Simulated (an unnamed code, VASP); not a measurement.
**One calculation of CuO, two programs**

The input INCAR:

```
SYSTEM = CuO
  ALGO = Normal
  EDIFF = 1E-6
  ENCUT = 820
  GGA = PS
  GGA_COMPAT = .False.
  ISIF = 2
  ISMEAR = 0
  LASPH = .True.
  LCHARG = .True.
  LELF = .True.
  LREAL = .False.
  LVHAR = .True.
  LWAVE = .False.
  NBANDS = 33
  NELM = 120
  PREC = Accurate
  SIGMA = 0.1
```

The input KPOINTS:

```
k-points
0
Gamma
  6 6 4
  0 0 0
```

POSCAR

```
CuO
1.0
    2.9027900792      0.0128346910     -0.0340833917
    0.0522224784      2.8448878033      0.0026072298
   -0.0435563076      0.0226345624      5.2731527454
Cu O
2 2
Direct
    0.5106995731      0.0053434258      0.4983983317
    0.0537874343      0.4780918003     -0.0097061318
   -0.0431909901      0.9791177467      0.2496237619
    1.0253855975      0.0012663399      0.7685903712
```

Input for the unnamed code:

```yaml
crystal:
  lattice:
    - [2.9027900792, 0.012834691, -0.0340833917]
    - [0.0522224784, 2.8448878033, 0.0026072298]
    - [-0.0435563076, 0.0226345624, 5.2731527454]
  atoms:
    - { symbol: Cu, position: [0.5106995731, 0.0053434258, 0.4983983317] }
    - { symbol: Cu, position: [0.0537874343, 0.4780918003, -0.0097061318] }
    - { symbol: O, position: [-0.0431909901, 0.9791177467, 0.2496237619] }
    - { symbol: O, position: [1.0253855975, 0.0012663399, 0.7685903712] }
basis:
  ecutwfc: 420
kpoints:
  mp_grid: { grid: [6, 6, 4] }
hamiltonian:
  xc: pbesol
scf:
  occupations: { method: gaussian, width: 0.1 }
output:
  forces: true
  stress: true
  eigenvalues: true
```

Change from the starting cell: kmesh displaced: [6, 6, 4] Gamma-centred.

Alike in both runs: task single point; functional PBEsol; k mesh 6 × 6 × 4; occupations gaussian, width 0.1 eV; no spin polarisation.

|  | VASP | unnamed code |
| --- | --- | --- |
| version | VASP 6.6.1 | unnamed code |
| potentials or method | VASP PAW PBE potentials, release 64 (Cu_sv_GW, O) | scalar-relativistic, plane waves, PAW |
| plane-wave cutoff (eV) | 820 | 420 |
| valence electrons in the cell | 50 | 50 |

|  | VASP | unnamed code | unnamed code less VASP |
| --- | --- | --- | --- |
| gap on the k mesh at the Fermi level (eV) | none | none | - |
| pressure (GPa) | -4.0 | -3.4 | +0.52 |
| traceless stress, the component that is largest in VASP (GPa) | 6.30 | 6.25 | -0.047 |
| rms of the force components (eV/Å) | 0.974 | 0.964 | -0.0106 |

VASP's potentials were made for PBE, not for PBEsol. Atom by atom the forces differ by 0.012 eV/Å (rms over components). A gap of «none» marks a metal or a gap that the smearing closes. With one functional, cell and mesh, what is left measures potentials, basis and numerics.

The k mesh is coarse, so the values compare programs but aren't converged.

How long it took:

- unnamed code: 7.5 s of wall time on 1 thread of an Intel Xeon Platinum 8259CL (Skylake/Cascade Lake), started by `dft run input.yaml --threads 1 --pin off --max-ram 2560MiB --backend cpu --events-out ev --progress --plain --runs-dir out`.

Each run was timed once on a host shared with other jobs, which can slow it. A time includes anything else that the run computed. The unnamed code was a development build.
